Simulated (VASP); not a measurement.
## Li: relaxation of shape and atoms at fixed volume with PBE

Crystal: Li.

```xyz
3
Lattice="4.6645 0.0000 0.0000 -2.3322 4.0396 0.0000 0.0000 0.0000 2.7443" Properties=species:S:1:pos:R:3 pbc="T T T"
Li    0.0000    0.0000    0.0000
Li    0.0000    2.6930    1.3721
Li    2.3322    1.3465    1.3721
```

This isn't the form of Li at room conditions, which is bcc.

```json
{"Program": "VASP 6.6.1", "Task": "relaxation of shape and atoms at fixed volume", "Functional": "PBE", "Potentials or basis": "VASP PAW PBE potentials, release 64 (Li_sv)", "Cutoff": "600 eV", "k mesh": "8 × 8 × 11", "Occupations": "fermi-dirac, width 0.08 eV", "Spin": "no spin polarisation", "Dipole correction": "no", "Further INCAR settings": "ALGO = Normal; EDIFF = 1e-06; IBRION = 2; EDIFFG = -0.005; NSW = 50; ISIF = 4"}
```

| Item | Value |
| --- | --- |
| Energy gained by relaxing | 0.0 meV/atom |
| Ionic steps | 3 |
| Pressure after relaxing | 2.8 GPa |
| Band gap on the k mesh | zero (an odd number of electrons rules out a gap without spin polarisation) |

Step by step:
```tsv
step	energy change (eV)	largest force (eV/Å)	pressure (GPa)	volume (Å³)
1	0.0000	0.0000	2.78	51.71
2	-0.0001	0.0000	2.77	51.71
3	-0.0001	0.0000	2.77	51.71
```

Final structure:
```
CELL_PARAMETERS angstrom
4.67221 0.00000 0.00000
-2.33611 4.04625 0.00000
0.00000 0.00000 2.73524
ATOMIC_POSITIONS crystal
Li 0.00000 0.00000 0.00000
Li 0.33333 0.66667 0.50000
Li 0.66667 0.33333 0.50000
```

Levels at points of the mesh, in eV from the Fermi level:
```csv
k point,band 1,band 2,band 3,band 4,band 5,band 6,band 7,band 8
"(0.00, 0.00, 0.00)",-46.34,-46.30,-46.20,-3.77,2.26,2.26,2.32,2.32
"(0.50, 0.00, 0.00)",-46.33,-46.32,-46.20,-2.17,-2.14,0.03,3.64,8.93
```

Run time: 17 s on 1 thread of Intel(R) Xeon(R) 6975P-C (Granite Rapids), with other jobs on the host, peak memory 0.18 GiB.

Caveat: the cutoff is under 1.25 times the usual one of these potentials, so pressure, stress and relaxed cells hold a basis-set (Pulay) error.
